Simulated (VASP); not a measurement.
# LiF (Fm-3m) in VASP: notebook

Runs on LiF. Level: PBE. Tasks: single point.

Program: VASP 6.6.1. These are calculated values, not measurements. Logs are shortened: lines on timing, memory, paths and dates and some standing lists are left out, and cuts for length are marked.

**1. The cell of the first run**

The structure is cubic, space group Fm-3m (No. 225). The conventional cell has a = 4.027 Å, b = 4.027 Å, c = 4.027 Å, α = 90.00°, β = 90.00°, γ = 90.00°. Within 2.7 Å of Li (site symmetry m-3m) lie 6 F at 2.01 Å. F (site symmetry m-3m) has 6 Li at 2.01 Å within 2.7 Å.

**2. Single point, PBE (8.16 Å³/atom)**

File INCAR:

```
SYSTEM = LiF
PREC = Accurate ; ENCUT = 750
EDIFF = 1E-6 ; ISMEAR = 0
SIGMA = 0.02 ; LREAL = .False.
LASPH = .True. ; NELM = 120
ALGO = Normal ; ISIF = 2
LWAVE = .False. ; LCHARG = .False.
GGA = PE ; NBANDS = 12
GGA_COMPAT = .False.
```

File KPOINTS:

```
Automatic mesh
0
Gamma
  10 10 10
  0 0 0
```

File POSCAR:

```
LiF
1.0
    0.0000000000      2.0132933237      2.0132933237
    2.0132933237      0.0000000000      2.0132933237
    2.0132933237      2.0132933237      0.0000000000
Li F
1 1
Direct
    0.0000000000      0.0000000000      0.0000000000
    0.5000000000      0.5000000000      0.5000000000
```

Potentials or basis: VASP PAW PBE potentials, release 64 (Li_sv, F).

On the command line:

```
> cat potpaw_PBE.64/Li_sv/POTCAR potpaw_PBE.64/F/POTCAR > POTCAR
> mpirun -np 1 vasp_std > vasp.out
```

OUTCAR:

```text
SYSTEM = LiF
   PREC = Accurate
   ENCUT = 750
   EDIFF = 1E-6
   ISMEAR = 0
   LREAL = .False.
   LASPH = .True.
   NELM = 120
   ISIF = 2
   GGA = PE

 ion  position               nearest neighbor table
   1  0.000  0.000  0.000-   2 2.01   2 2.01   2 2.01   2 2.01   2 2.01   2 2.01
   2  0.500  0.500  0.500-   1 2.01   1 2.01   1 2.01   1 2.01   1 2.01   1 2.01

  LATTYP: Found a face centered cubic cell.
 ALAT       =     4.0265866474

  Lattice vectors:

 A1 = (   0.0000000000,   2.0132933237,   2.0132933237)
 A2 = (   2.0132933237,   0.0000000000,   2.0132933237)
 A3 = (   2.0132933237,   2.0132933237,   0.0000000000)

Analysis of symmetry for initial positions (statically):
=====================================================================
 Subroutine PRICEL returns:
 Original cell was already a primitive cell.

 Routine SETGRP: Setting up the symmetry group for a
 face centered cubic supercell.

 Subroutine GETGRP returns: Found 48 space group operations
 (whereof 48 operations were pure point group operations)
 out of a pool of 48 trial point group operations.

The static configuration has the point symmetry O_h .

Analysis of symmetry for dynamics (positions and initial velocities):
=====================================================================
 Subroutine PRICEL returns:
 Original cell was already a primitive cell.

 Routine SETGRP: Setting up the symmetry group for a
 face centered cubic supercell.

 Subroutine GETGRP returns: Found 48 space group operations
 (whereof 48 operations were pure point group operations)
 out of a pool of 48 trial point group operations.

The dynamic configuration has the point symmetry O_h .

 Subroutine INISYM returns: Found 48 space group operations
 (whereof 48 operations are pure point group operations),
 and found     1 'primitive' translations

----------------------------------------------------------------------------------------

                                     Primitive cell

  volume of cell :      16.3212

  direct lattice vectors                    reciprocal lattice vectors
     0.000000000  2.013293324  2.013293324    -0.248349306  0.248349306  0.248349306
     2.013293324  0.000000000  2.013293324     0.248349306 -0.248349306  0.248349306
     2.013293324  2.013293324  0.000000000     0.248349306  0.248349306 -0.248349306

  length of vectors
     2.847226723  2.847226723  2.847226723     0.430153616  0.430153616  0.430153616

  position of ions in fractional coordinates (direct lattice)
     0.000000000  0.000000000  0.000000000
     0.500000000  0.500000000  0.500000000

  ion indices of the primitive-cell ions
   primitive index   ion index
                 1           1
                 2           2

----------------------------------------------------------------------------------------

 KPOINTS: Automatic mesh

Automatic generation of k-mesh.
 Grid dimensions read from file:
 generate k-points for:   10   10   10

 Generating k-lattice:

  Cartesian coordinates                     Fractional coordinates (reciprocal lattice)
    -0.024834931  0.024834931  0.024834931     0.100000000  0.000000000  0.000000000
     0.024834931 -0.024834931  0.024834931     0.000000000  0.100000000  0.000000000
     0.024834931  0.024834931 -0.024834931     0.000000000  0.000000000  0.100000000

  Length of vectors
     0.043015362  0.043015362  0.043015362

  Shift w.r.t. Gamma in fractional coordinates (k-lattice)
     0.000000000  0.000000000  0.000000000

 Subroutine IBZKPT returns following result:
 ===========================================

 Found     47 irreducible k-points:

 Following reciprocal coordinates:
            Coordinates               Weight
  0.000000  0.000000  0.000000      1.000000
  0.100000  0.000000  0.000000      8.000000
  0.200000  0.000000  0.000000      8.000000
  0.300000  0.000000  0.000000      8.000000
  0.400000  0.000000  0.000000      8.000000
  0.500000  0.000000  0.000000      4.000000
[... 16 lines left out ...]
  0.300000  0.300000  0.000000      6.000000
  0.400000  0.300000  0.000000     24.000000
 [... further k-points ...]
   k-points           NKPTS =     47   k-points in BZ     NKDIM =     47   number of bands    NBANDS=     12
   number of dos      NEDOS =    301   number of ions     NIONS =      2
   total plane-waves  NPLWV =  21952
   dimension x,y,z NGX =    28 NGY =   28 NGZ =   28
   dimension x,y,z NGXF=    56 NGYF=   56 NGZF=   56
   ions per type =               1   1
   NGX,Y,Z   is equivalent  to a cutoff of  16.35, 16.35, 16.35 a.u.
   NGXF,Y,Z  is equivalent  to a cutoff of  32.70, 32.70, 32.70 a.u.
 SYSTEM =  LiF
   PREC   = accura    normal or accurate (medium, high low for compatibility)
   ISTART =      0    job   : 0-new  1-cont  2-samecut
   ICHARG =      2    charge: 1-file 2-atom 10-const
   ISPIN  =      1    spin polarized calculation?
   LNONCOLLINEAR =      F non collinear calculations
   LSORBIT =      F    spin-orbit coupling
   LASPH  =      T    aspherical Exc in radial PAW
   ENCUT  =  750.0 eV  55.12 Ry    7.42 a.u.   6.36  6.36  6.36*2*pi/ulx,y,z
   NELM   =    120;   NELMIN=  2; NELMDL= -5     # of ELM steps
   EDIFF  = 0.1E-05   stopping-criterion for ELM
   LREAL  =      F    real-space projection
   EDIFFG = 0.1E-04   stopping-criterion for IOM
   NSW    =      0    number of steps for IOM
   IBRION =     -1    ionic relax: 0-MD 1-quasi-New 2-CG
   NFREE  =      0    steps in history (QN), initial steepest desc. (CG)
   ISIF   =      2    stress and relaxation
   ISYM   =      2    0-nonsym 1-usesym 2-fastsym
   POTIM  = 0.5000    time-step for ionic-motion
   TEBEG  =    0.0;   TEEND  =   0.0 temperature during run
   PSTRESS=    0.0 pullay stress
   NELECT =      10.0000    total number of electrons
   NUPDOWN=      -1.0000    fix difference up-down
   EMIN   =  10.00;   EMAX   =-10.00  energy-range for DOS
   EFERMI =   0.00;   METHOD = LEGACY
   ISMEAR =     0;   SIGMA  =   0.02  broadening in eV -4-tet -1-fermi 0-gaus
   EFERMI_NEDOS =   21; number of points for ismear=-14 and -15
   IALGO  =     38    algorithm
   IMIX   =      4    mixing-type and parameters
     AMIX     =   0.40;   BMIX     =  1.00
     AMIX_MAG =   1.60;   BMIX_MAG =  1.00
  volume/ion in A,a.u.               =       8.16        55.07
  Fermi-wavevector in a.u.,A,eV,Ry     =   1.390458  2.627584 26.305131  1.933373
  Thomas-Fermi vector in A             =   2.514391
   LORBIT       =      0    0 simple, 1 ext, 2 COOP (PROOUT), +10 PAW based schemes
   GGA     = PE    functional components
   LHFCALC =     F    Hartree Fock is set to
   AEXX    =    0.0000 exact exchange contribution
   IVDW    =     0    specifies the selected vdW correction
   LEPSILON=     F    determine dielectric tensor
   LRPA    =     F    only Hartree local field effects (RPA)
 non-spin polarized calculation
 Gauss-broadening in eV      SIGMA  =   0.02
  energy-cutoff  :      750.00
  volume of cell :       16.32
 maximum number of plane-waves:       778
 NGX is ok and might be reduce to    28

 number of electron      10.0000002 magnetization

 Free energy of the ion-electron system (eV)
  ---------------------------------------------------
  ext. energy  EPLUGINS =         0.00000000
  ---------------------------------------------------
  free energy    TOTEN  =        -9.64239045 eV

  energy without entropy =       -9.64239045  energy(sigma->0) =       -9.64239045

 E-fermi :  -0.8269     XC(G=0):  -9.9897

 val. band max:       -1.0225991129   @ k =   0.0000   0.0000   0.0000
 cond. band min:       8.0644623427   @ k =   0.0000   0.0000   0.0000
 fundamental gap:      9.0870614555
 Fermi energy:        -0.8269223988

 k-point     1 :       0.0000    0.0000    0.0000
  band No.  band energies     occupation
      1     -41.9259      2.00000
      2     -20.9974      2.00000
      3      -1.0226      2.00000
      4      -1.0226      2.00000
      5      -1.0226      2.00000
      6       8.0645      0.00000
      7      22.9637      0.00000
      8      22.9637      0.00000
      9      22.9637      0.00000
     10      23.3182      0.00000
     11      23.3182      0.00000
     12      23.3182      0.00000

 k-point     2 :       0.1000    0.0000    0.0000
  band No.  band energies     occupation
      1     -41.9203      2.00000
      2     -20.9585      2.00000
      3      -1.3112      2.00000
      4      -1.0456      2.00000
      5      -1.0456      2.00000
      6       8.3571      0.00000
      7      20.2731      0.00000
      8      21.7068      0.00000
      9      21.7068      0.00000
     10      24.3652      0.00000
     11      24.3652      0.00000
     12      24.4112      0.00000

 k-point     3 :       0.2000    0.0000    0.0000
  band No.  band energies     occupation
      1     -41.9056      2.00000
      2     -20.8540      2.00000
      3      -2.0027      2.00000
      4      -1.1047      2.00000
      5      -1.1047      2.00000
      6       9.0091      0.00000
      7      17.8020      0.00000
      8      20.2136      0.00000
      9      20.2136      0.00000
     10      25.3787      0.00000
     11      25.7151      0.00000
     12      25.7151      0.00000
[... 286 lines left out ...]
 k-point    23 :       0.3000    0.3000    0.0000
  band No.  band energies     occupation
      1     -41.8766      2.00000
      2     -20.5785      2.00000
      3      -2.9270      2.00000
      4      -1.6855      2.00000
      5      -1.6855      2.00000
      6      11.2402      0.00000
      7      16.9208      0.00000
      8      18.0238      0.00000
      9      19.4044      0.00000
     10      19.4044      0.00000
     11      33.4779      0.00000
     12      33.5865      0.00000

 k-point    24 :       0.4000    0.3000    0.0000
  band No.  band energies     occupation
      1     -41.8657      2.00000
      2     -20.4680      2.00000
      3      -3.3428      2.00000
      4      -1.8958      2.00000
      5      -1.7839      2.00000
      6      12.0640      0.00000
      7      15.7778      0.00000
      8      17.5165      0.00000
      9      19.1540      0.00000
     10      20.2185      0.00000
     11      32.9206      0.00000
     12      33.9142      0.00000

 [... further k-points ...]

------------------------ aborting loop because EDIFF is reached ----------------------------------------

  FORCE on cell =-STRESS in cart. coord.  units (eV):
  Direction    XX          YY          ZZ          XY          YZ          ZX
  --------------------------------------------------------------------------------------
  -------------------------------------------------------------------------------------
  Total        0.1487466      0.1487466      0.1487466     -0.0000000      0.0000000      0.0000000
  in kB       14.6018056     14.6018056     14.6018056     -0.0000000      0.0000000      0.0000000
  external PRESSURE =      14.6018056 kB  Pullay stress =       0.0000000 kB

 VOLUME and BASIS-vectors are now :
 -----------------------------------------------------------------------------
  energy-cutoff  :      750.00
  volume of cell :       16.32
      direct lattice vectors                 reciprocal lattice vectors
     0.000000000  2.013293324  2.013293324    -0.248349306  0.248349306  0.248349306
     2.013293324  0.000000000  2.013293324     0.248349306 -0.248349306  0.248349306
     2.013293324  2.013293324  0.000000000     0.248349306  0.248349306 -0.248349306

 POSITION                                       TOTAL-FORCE (eV/Angst)
 -----------------------------------------------------------------------------------
      0.00000      0.00000      0.00000        -0.000000     -0.000000     -0.000000
      2.01329      2.01329      2.01329         0.000000      0.000000      0.000000
 -----------------------------------------------------------------------------------
    total drift:                                0.000000      0.000000      0.000000

  FREE ENERGIE OF THE ION-ELECTRON SYSTEM (eV)
  ---------------------------------------------------
  free  energy   TOTEN  =        -9.6423904470 eV

  energy  without entropy=       -9.6423904470  energy(sigma->0) =       -9.64239045
```

It took 30 s on 1 thread of Intel Xeon 8481C, shared host; peak memory 0.15 GiB.

What came out:

* Free energy: -9.6424 eV
* Pressure: 1.5 GPa
* Band gap on the k mesh: 9.09 eV

**3. Single point, PBE (8.92 Å³/atom)**

This run uses another cell than the first one, of 8.92 Å³/atom.

File INCAR:

```
SYSTEM = LiF
PREC = Accurate
ENCUT = 750
EDIFF = 1E-6
ISMEAR = 0
SIGMA = 0.02
LREAL = .FALSE.
LASPH = .TRUE.
NELM = 120
ALGO = Normal
ISIF = 2
LWAVE = .FALSE.
LCHARG = .FALSE.
GGA = PE
NBANDS = 12
GGA_COMPAT = .FALSE.
```

File KPOINTS:

```
Automatic mesh
0
G
  10 10 10
  0 0 0
```

File POSCAR:

```
LiF
1.0
    0.0000000000      2.0737278665      2.0737278665
    2.0737278665      0.0000000000      2.0737278665
    2.0737278665      2.0737278665      0.0000000000
Li F
1 1
Direct
    0.0000000000      0.0000000000      0.0000000000
    0.5000000000      0.5000000000      0.5000000000
```

Potentials or basis: VASP PAW PBE potentials, release 64 (Li_sv, F).

On the command line:

```
> cat potpaw_PBE.64/Li_sv/POTCAR potpaw_PBE.64/F/POTCAR > POTCAR
> mpirun -np 1 vasp_std > vasp.out
```

OUTCAR:

```text
SYSTEM = LiF
   PREC = Accurate
   ENCUT = 750
   EDIFF = 1E-6
   ISMEAR = 0
   LREAL = .FALSE.
   LASPH = .TRUE.
   NELM = 120
   ISIF = 2
   GGA = PE

 ion  position               nearest neighbor table
   1  0.000  0.000  0.000-   2 2.07   2 2.07   2 2.07   2 2.07   2 2.07   2 2.07
   2  0.500  0.500  0.500-   1 2.07   1 2.07   1 2.07   1 2.07   1 2.07   1 2.07

  LATTYP: Found a face centered cubic cell.
 ALAT       =     4.1474557330

  Lattice vectors:

 A1 = (   0.0000000000,   2.0737278665,   2.0737278665)
 A2 = (   2.0737278665,   0.0000000000,   2.0737278665)
 A3 = (   2.0737278665,   2.0737278665,   0.0000000000)

Analysis of symmetry for initial positions (statically):
=====================================================================
 Subroutine PRICEL returns:
 Original cell was already a primitive cell.

 Routine SETGRP: Setting up the symmetry group for a
 face centered cubic supercell.

 Subroutine GETGRP returns: Found 48 space group operations
 (whereof 48 operations were pure point group operations)
 out of a pool of 48 trial point group operations.

The static configuration has the point symmetry O_h .

Analysis of symmetry for dynamics (positions and initial velocities):
[... 181 lines left out ...]
     11      21.9427      0.00000
     12      21.9427      0.00000
[... 331 lines left out ...]
 k-point    24 :       0.4000    0.3000    0.0000
  band No.  band energies     occupation
      1     -42.6089      2.00000
      2     -20.8312      2.00000
      3      -3.5881      2.00000
      4      -2.2930      2.00000
      5      -2.1944      2.00000
      6      10.7547      0.00000
      7      14.7155      0.00000
      8      16.0842      0.00000
      9      17.6836      0.00000
     10      18.7477      0.00000
     11      30.4367      0.00000
     12      31.8579      0.00000

 [... further k-points ...]

------------------------ aborting loop because EDIFF is reached ----------------------------------------

  FORCE on cell =-STRESS in cart. coord.  units (eV):
  Direction    XX          YY          ZZ          XY          YZ          ZX
  --------------------------------------------------------------------------------------
  -------------------------------------------------------------------------------------
  Total       -0.4530335     -0.4530335     -0.4530335     -0.0000000      0.0000000     -0.0000000
  in kB      -40.6963676    -40.6963676    -40.6963676     -0.0000000      0.0000000     -0.0000000
  external PRESSURE =     -40.6963676 kB  Pullay stress =       0.0000000 kB

 VOLUME and BASIS-vectors are now :
 -----------------------------------------------------------------------------
  energy-cutoff  :      750.00
  volume of cell :       17.84
      direct lattice vectors                 reciprocal lattice vectors
     0.000000000  2.073727867  2.073727867    -0.241111675  0.241111675  0.241111675
     2.073727867  0.000000000  2.073727867     0.241111675 -0.241111675  0.241111675
     2.073727867  2.073727867  0.000000000     0.241111675  0.241111675 -0.241111675

 POSITION                                       TOTAL-FORCE (eV/Angst)
 -----------------------------------------------------------------------------------
      0.00000      0.00000      0.00000         0.000000     -0.000000     -0.000000
      2.07373      2.07373      2.07373        -0.000000      0.000000      0.000000
 -----------------------------------------------------------------------------------
    total drift:                                0.000000      0.000000      0.000000

  FREE ENERGIE OF THE ION-ELECTRON SYSTEM (eV)
  ---------------------------------------------------
  free  energy   TOTEN  =        -9.6325086448 eV

  energy  without entropy=       -9.6325086448  energy(sigma->0) =       -9.63250864
```

OSZICAR:

```text
N       E                     dE             d eps       ncg     rms          rms(c)
DAV:   1     0.446554532114E+02    0.44655E+02   -0.64997E+03  1128   0.110E+03
DAV:   2    -0.847893767344E+01   -0.53134E+02   -0.51788E+02  1340   0.218E+02
DAV:   3    -0.101302348795E+02   -0.16513E+01   -0.16471E+01  1536   0.341E+01
DAV:   4    -0.101479792161E+02   -0.17744E-01   -0.17743E-01  1256   0.368E+00
DAV:   5    -0.101481875003E+02   -0.20828E-03   -0.20828E-03  1504   0.304E-01    0.455E+00
DAV:   6    -0.962325803028E+01    0.52493E+00   -0.26534E+00  1240   0.985E+00    0.149E+00
DAV:   7    -0.962592705800E+01   -0.26690E-02   -0.17486E-02  1484   0.122E+00    0.893E-01
DAV:   8    -0.963234737155E+01   -0.64203E-02   -0.17840E-02  1444   0.144E+00    0.124E-01
DAV:   9    -0.963238056702E+01   -0.33195E-04   -0.98518E-04  1336   0.292E-01    0.476E-02
DAV:  10    -0.963250945246E+01   -0.12889E-03   -0.18455E-04  1280   0.104E-01    0.141E-02
DAV:  11    -0.963250864480E+01    0.80766E-06   -0.55070E-06  1516   0.236E-02
   1 F= -.96325086E+01 E0= -.96325086E+01  d E =-.227536E-12
```

It took 12 s on 1 thread of Intel Xeon (Emerald Rapids), shared host; peak memory 0.15 GiB.

What came out:

```yaml
Free_energy: -9.6325 eV
Pressure: -4.1 GPa
Band_gap_on_the_k_mesh: 8.34 eV
```

Caveat: the cell stands under tension.
